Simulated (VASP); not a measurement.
# InSe in VASP: single point with PBEsol+D3(BJ)

Aim: the single point of InSe with PBEsol+D3(BJ).

Program: VASP 6.6.1. These are calculated values, not measurements. Logs are shortened: lines on timing, memory, paths and dates and some standing lists are left out, and cuts for length are marked.

## (1) The cell of the first run

The cell holds a slab with vacuum, 4 atoms: a = 3.877 Å, b = 3.877 Å, c = 28.760 Å, α = 90.00°, β = 90.00°, γ = 120.00°.

## (2) Single point, PBEsol+D3(BJ)

Contents of INCAR:

```
SYSTEM = InSe
PREC = Accurate ; ENCUT = 400
EDIFF = 1E-6 ; ISMEAR = 0
SIGMA = 0.04 ; LREAL = .FALSE.
LASPH = .TRUE. ; NELM = 120
ALGO = Normal ; ISIF = 2
LWAVE = .FALSE. ; LCHARG = .FALSE.
LDIPOL = .TRUE. ; IDIPOL = 3
DIPOL = 0.5 0.5 0.364 ; GGA = PS
IVDW = 12 ; NBANDS = 27
GGA_COMPAT = .FALSE. ; NELMDL = -8
```

Contents of KPOINTS:

```
regular mesh
0
G
  12 12 1
  0 0 0
```

Contents of POSCAR:

```
InSe
1.0
    3.8772687130      0.0000000000      0.0000000000
   -1.9386343565      3.3578132028      0.0000000000
    0.0000000000      0.0000000000     28.7600000000
Se In
2 2
Direct
    0.6666666667      0.3333333333      0.2696421639
    0.6666666667      0.3333333333      0.4581501649
    0.3333333333      0.6666666667      0.3162630698
    0.3333333333      0.6666666667      0.4117615903
```

Potentials or basis: VASP PAW PBE potentials, release 64 (Se, In_d).

Launch:

```
cat potpaw_PBE.64/Se/POTCAR potpaw_PBE.64/In_d/POTCAR > POTCAR
mpirun -np 1 vasp_std > vasp.out
```

OUTCAR:

```text
SYSTEM = InSe
   PREC = Accurate
   ENCUT = 400
   EDIFF = 1E-6
   ISMEAR = 0
   LREAL = .FALSE.
   LASPH = .TRUE.
   NELM = 120
   ISIF = 2
   GGA = PS
   IVDW = 12
   NELMDL = -8
 IVDW          = 12

 ion  position               nearest neighbor table
   1  0.667  0.333  0.270-   3 2.61   3 2.61   3 2.61
   2  0.667  0.333  0.458-   4 2.61   4 2.61   4 2.61
   3  0.333  0.667  0.316-   1 2.61   1 2.61   1 2.61   4 2.75
   4  0.333  0.667  0.412-   2 2.61   2 2.61   2 2.61   3 2.75

  LATTYP: Found a hexagonal cell.
 ALAT       =     3.8772687130
 C/A-ratio  =     7.4175926738

  Lattice vectors:

 A1 = (   3.8772687130,   0.0000000000,   0.0000000000)
 A2 = (  -1.9386343565,   3.3578132028,   0.0000000000)
 A3 = (   0.0000000000,   0.0000000000,  28.7600000000)

Analysis of symmetry for initial positions (statically):
=====================================================================
 Subroutine PRICEL returns:
 Original cell was already a primitive cell.

 Routine SETGRP: Setting up the symmetry group for a
 hexagonal supercell.

 Subroutine GETGRP returns: Found  6 space group operations
 (whereof  6 operations were pure point group operations)
 out of a pool of 24 trial point group operations.

The static configuration has the point symmetry C_3v.

Analysis of symmetry for dynamics (positions and initial velocities):
=====================================================================
 Subroutine PRICEL returns:
 Original cell was already a primitive cell.

 Routine SETGRP: Setting up the symmetry group for a
 hexagonal supercell.

 Subroutine GETGRP returns: Found  6 space group operations
 (whereof  6 operations were pure point group operations)
 out of a pool of 24 trial point group operations.

The dynamic configuration has the point symmetry C_3v.

 Subroutine INISYM returns: Found  6 space group operations
 (whereof  6 operations are pure point group operations),
 and found     1 'primitive' translations

----------------------------------------------------------------------------------------

                                     Primitive cell

  volume of cell :     374.4306

  direct lattice vectors                    reciprocal lattice vectors
     3.877268713  0.000000000  0.000000000     0.257913514  0.148906437  0.000000000
    -1.938634356  3.357813203  0.000000000     0.000000000  0.297812874  0.000000000
     0.000000000  0.000000000 28.760000000     0.000000000  0.000000000  0.034770515

  length of vectors
     3.877268713  3.877268713 28.760000000     0.297812874  0.297812874  0.034770515

  position of ions in fractional coordinates (direct lattice)
     0.666666667  0.333333333  0.269642164
     0.666666667  0.333333333  0.458150165
     0.333333333  0.666666667  0.316263070
     0.333333333  0.666666667  0.411761590

  ion indices of the primitive-cell ions
   primitive index   ion index
                 1           1
                 2           2
                 3           3
                 4           4

----------------------------------------------------------------------------------------

 KPOINTS: regular mesh

Automatic generation of k-mesh.
 Grid dimensions read from file:
 generate k-points for:   12   12    1

 Generating k-lattice:

  Cartesian coordinates                     Fractional coordinates (reciprocal lattice)
     0.021492793  0.012408870  0.000000000     0.083333333  0.000000000  0.000000000
     0.000000000  0.024817739  0.000000000     0.000000000  0.083333333  0.000000000
     0.000000000  0.000000000  0.034770515     0.000000000  0.000000000  1.000000000

  Length of vectors
     0.024817739  0.024817739  0.034770515

  Shift w.r.t. Gamma in fractional coordinates (k-lattice)
     0.000000000  0.000000000  0.000000000

 Subroutine IBZKPT returns following result:
 ===========================================

 Found     19 irreducible k-points:

 Following reciprocal coordinates:
            Coordinates               Weight
  0.000000  0.000000  0.000000      1.000000
  0.083333  0.000000  0.000000      6.000000
  0.166667  0.000000  0.000000      6.000000
  0.250000  0.000000  0.000000      6.000000
  0.333333  0.000000  0.000000      6.000000
  0.416667  0.000000  0.000000      6.000000
[... 11 lines left out ...]
  0.333333  0.250000  0.000000     12.000000
  0.333333  0.333333  0.000000      2.000000
   k-points           NKPTS =     19   k-points in BZ     NKDIM =     19   number of bands    NBANDS=     27
   number of dos      NEDOS =    301   number of ions     NIONS =      4
   total plane-waves  NPLWV = 150528
   dimension x,y,z NGX =    28 NGY =   28 NGZ =  192
   dimension x,y,z NGXF=    56 NGYF=   56 NGZF=  384
   ions per type =               2   2
   NGX,Y,Z   is equivalent  to a cutoff of  12.01, 12.01, 11.10 a.u.
   NGXF,Y,Z  is equivalent  to a cutoff of  24.01, 24.01, 22.20 a.u.
 SYSTEM =  InSe
   PREC   = accura    normal or accurate (medium, high low for compatibility)
   ISTART =      0    job   : 0-new  1-cont  2-samecut
   ICHARG =      2    charge: 1-file 2-atom 10-const
   ISPIN  =      1    spin polarized calculation?
   LNONCOLLINEAR =      F non collinear calculations
   LSORBIT =      F    spin-orbit coupling
   LASPH  =      T    aspherical Exc in radial PAW
   ENCUT  =  400.0 eV  29.40 Ry    5.42 a.u.   6.32  6.32 46.90*2*pi/ulx,y,z
   NELM   =    120;   NELMIN=  2; NELMDL= -8     # of ELM steps
   EDIFF  = 0.1E-05   stopping-criterion for ELM
   LREAL  =      F    real-space projection
   EDIFFG = 0.1E-04   stopping-criterion for IOM
   NSW    =      0    number of steps for IOM
   IBRION =     -1    ionic relax: 0-MD 1-quasi-New 2-CG
   NFREE  =      0    steps in history (QN), initial steepest desc. (CG)
   ISIF   =      2    stress and relaxation
   ISYM   =      2    0-nonsym 1-usesym 2-fastsym
   POTIM  = 0.5000    time-step for ionic-motion
   TEBEG  =    0.0;   TEEND  =   0.0 temperature during run
   PSTRESS=    0.0 pullay stress
   NELECT =      38.0000    total number of electrons
   NUPDOWN=      -1.0000    fix difference up-down
   EMIN   =  10.00;   EMAX   =-10.00  energy-range for DOS
   EFERMI =   0.00;   METHOD = LEGACY
   ISMEAR =     0;   SIGMA  =   0.04  broadening in eV -4-tet -1-fermi 0-gaus
   EFERMI_NEDOS =   21; number of points for ismear=-14 and -15
   IALGO  =     38    algorithm
   IMIX   =      4    mixing-type and parameters
     AMIX     =   0.40;   BMIX     =  1.00
     AMIX_MAG =   1.60;   BMIX_MAG =  1.00
  volume/ion in A,a.u.               =      93.61       631.70
  Fermi-wavevector in a.u.,A,eV,Ry     =   0.763623  1.443038  7.933828  0.583120
  Thomas-Fermi vector in A             =   1.863345
   LORBIT       =      0    0 simple, 1 ext, 2 COOP (PROOUT), +10 PAW based schemes
   GGA     = PS    functional components
   LHFCALC =     F    Hartree Fock is set to
   AEXX    =    0.0000 exact exchange contribution
   IVDW    =    12    specifies the selected vdW correction
   LEPSILON=     F    determine dielectric tensor
   LRPA    =     F    only Hartree local field effects (RPA)
 non-spin polarized calculation
 Gauss-broadening in eV      SIGMA  =   0.04
  energy-cutoff  :      400.00
  volume of cell :      374.43
 maximum number of plane-waves:      6861
 NGX is ok and might be reduce to    28
   NGX = 13   NGY = 13   NGZ = 93

 number of electron      38.0000002 magnetization

 dipolmoment           0.000000      0.000000     -0.001097 electrons x Angstroem

 Free energy of the ion-electron system (eV)
  ---------------------------------------------------
  ext. energy  EPLUGINS =         0.00000000
  ---------------------------------------------------
  free energy    TOTEN  =       -15.49634639 eV

  energy without entropy =      -15.49634639  energy(sigma->0) =      -15.49634639

 E-fermi :  -3.0344     XC(G=0):  -3.0924

 val. band max:       -3.2712438594   @ k =   0.0000   0.0000   0.0000
 cond. band min:      -1.1631869945   @ k =   0.0000   0.0000   0.0000
 fundamental gap:      2.1080568649
 Fermi energy:        -3.0343816840

 k-point     1 :       0.0000    0.0000    0.0000
  band No.  band energies     occupation
      1     -17.1287      2.00000
      2     -16.9202      2.00000
      3     -16.9202      2.00000
      4     -16.8266      2.00000
      5     -16.8266      2.00000
      6     -16.8114      2.00000
[... 19 lines left out ...]
     26       3.0140      0.00000
     27       3.1001      0.00000

 k-point     2 :       0.0833    0.0000    0.0000
  band No.  band energies     occupation
      1     -17.1284      2.00000
      2     -16.9596      2.00000
      3     -16.9185      2.00000
      4     -16.8696      2.00000
      5     -16.8203      2.00000
      6     -16.8152      2.00000
[... 19 lines left out ...]
     26       3.1067      0.00000
     27       3.1235      0.00000

 k-point     3 :       0.1667    0.0000    0.0000
  band No.  band energies     occupation
      1     -17.1372      2.00000
      2     -17.0345      2.00000
      3     -16.9635      2.00000
      4     -16.9156      2.00000
      5     -16.8228      2.00000
      6     -16.8034      2.00000
[... 19 lines left out ...]
     26       2.9668      0.00000
     27       3.3617      0.00000

 k-point     4 :       0.2500    0.0000    0.0000
  band No.  band energies     occupation
      1     -17.1877      2.00000
      2     -17.0688      2.00000
      3     -17.0582      2.00000
      4     -16.9146      2.00000
      5     -16.8328      2.00000
      6     -16.7798      2.00000
[... 19 lines left out ...]
     26       3.2536      0.00000
     27       3.7940      0.00000

 k-point     5 :       0.3333    0.0000    0.0000
  band No.  band energies     occupation
      1     -17.2541      2.00000
      2     -17.1336      2.00000
      3     -17.0681      2.00000
      4     -16.9159      2.00000
      5     -16.8426      2.00000
      6     -16.7555      2.00000
[... 19 lines left out ...]
     26       3.7020      0.00000
     27       4.3905      0.00000

 k-point     6 :       0.4167    0.0000    0.0000
  band No.  band energies     occupation
      1     -17.2999      2.00000
      2     -17.1804      2.00000
      3     -17.0637      2.00000
      4     -16.9178      2.00000
      5     -16.8497      2.00000
      6     -16.7379      2.00000
[... 294 lines left out ...]
      1     -17.3120      2.00000
      2     -17.1983      2.00000
      3     -17.0597      2.00000
      4     -16.9370      2.00000
      5     -16.8339      2.00000
      6     -16.7467      2.00000
[... 19 lines left out ...]
     26       4.4579      0.00000
     27       5.0259      0.00000

 k-point    17 :       0.2500    0.2500    0.0000
  band No.  band energies     occupation
      1     -17.2943      2.00000
      2     -17.1822      2.00000
      3     -17.0618      2.00000
      4     -16.9401      2.00000
      5     -16.8250      2.00000
      6     -16.7583      2.00000
[... 19 lines left out ...]
     26       4.6421      0.00000
     27       4.6529      0.00000

 k-point    18 :       0.3333    0.2500    0.0000
  band No.  band energies     occupation
      1     -17.3094      2.00000
      2     -17.1993      2.00000
      3     -17.0585      2.00000
      4     -16.9472      2.00000
      5     -16.8193      2.00000
      6     -16.7587      2.00000
[... 19 lines left out ...]
     26       4.8384      0.00000
     27       4.9335      0.00000

 k-point    19 :       0.3333    0.3333    0.0000
  band No.  band energies     occupation
      1     -17.3121      2.00000
      2     -17.2037      2.00000
      3     -17.0572      2.00000
      4     -16.9523      2.00000
      5     -16.8104      2.00000
      6     -16.7661      2.00000
[... 19 lines left out ...]
     26       5.0198      0.00000
     27       5.1429      0.00000

------------------------ aborting loop because EDIFF is reached ----------------------------------------

 vacuum level on the upper side and lower side of the slab       (xc-potential included)        -0.015        -0.001

 Edisp (eV)   -0.86228

 E8    (eV) :    -0.6062

  FORCE on cell =-STRESS in cart. coord.  units (eV):
  Direction    XX          YY          ZZ          XY          YZ          ZX
  --------------------------------------------------------------------------------------
  -------------------------------------------------------------------------------------
  Total       1.27276     1.27276     0.12471     0.00000     0.00000     0.00000
  in kB       5.44610     5.44610     0.53365     0.00000     0.00000     0.00000
  external pressure =        3.81 kB  Pullay stress =        0.00 kB

 VOLUME and BASIS-vectors are now :
 -----------------------------------------------------------------------------
  energy-cutoff  :      400.00
  volume of cell :      374.43
      direct lattice vectors                 reciprocal lattice vectors
     3.877268713  0.000000000  0.000000000     0.257913514  0.148906437  0.000000000
    -1.938634356  3.357813203  0.000000000     0.000000000  0.297812874  0.000000000
     0.000000000  0.000000000 28.760000000     0.000000000  0.000000000  0.034770515

 POSITION                                       TOTAL-FORCE (eV/Angst)
 -----------------------------------------------------------------------------------
      1.93863      1.11927      7.75491         0.000000      0.000000     -0.024638
      1.93863      1.11927     13.17640         0.000000     -0.000000      0.077720
     -0.00000      2.23854      9.09573        -0.000000      0.000000      0.010911
     -0.00000      2.23854     11.84226        -0.000000      0.000000     -0.063993
 -----------------------------------------------------------------------------------
    total drift:                                0.000000     -0.000000     -0.001619

  FREE ENERGIE OF THE ION-ELECTRON SYSTEM (eV)
  ---------------------------------------------------
  free  energy   TOTEN  =       -16.3586235463 eV

  energy  without entropy=      -16.3586235463  energy(sigma->0) =      -16.35862355

 vacuum level on the upper side and lower side of the slab         2.792         2.809
```

Run time: 8.9 min. Hardware: 1 thread of Intel Xeon 8481C, shared host; peak memory 0.42 GiB.

Results:

```yaml
Free_energy: -16.3586 eV
Largest_force: 0.078 eV/Å
Band_gap_on_the_k_mesh: 2.11 eV
Dispersion_energy_per_atom: -0.216 eV
```

Forces on the atoms (eV/Å):
```
Se   0.000  0.000 -0.025
Se   0.000  0.000  0.078
In   0.000  0.000  0.011
In   0.000  0.000 -0.064
```

Levels at points of the mesh, in eV from the valence-band top:
| k point | band 16 | band 17 | band 18 | band 19 | band 20 | band 21 | band 22 | band 23 |
| --- | --- | --- | --- | --- | --- | --- | --- | --- |
| (0.00, 0.00, 0.00) | -0.08 | -0.08 | 0.00 | 0.00 | 2.11 | 3.35 | 5.61 | 5.61 |
| (0.50, 0.00, 0.00) | -1.57 | -1.27 | -1.08 | -0.97 | 2.42 | 2.60 | 4.26 | 4.67 |

Caveat: the PAW data sets were made with another functional, which shifts forces and pressure a little; spin-orbit coupling is left out, which moves the levels of the heavy elements.
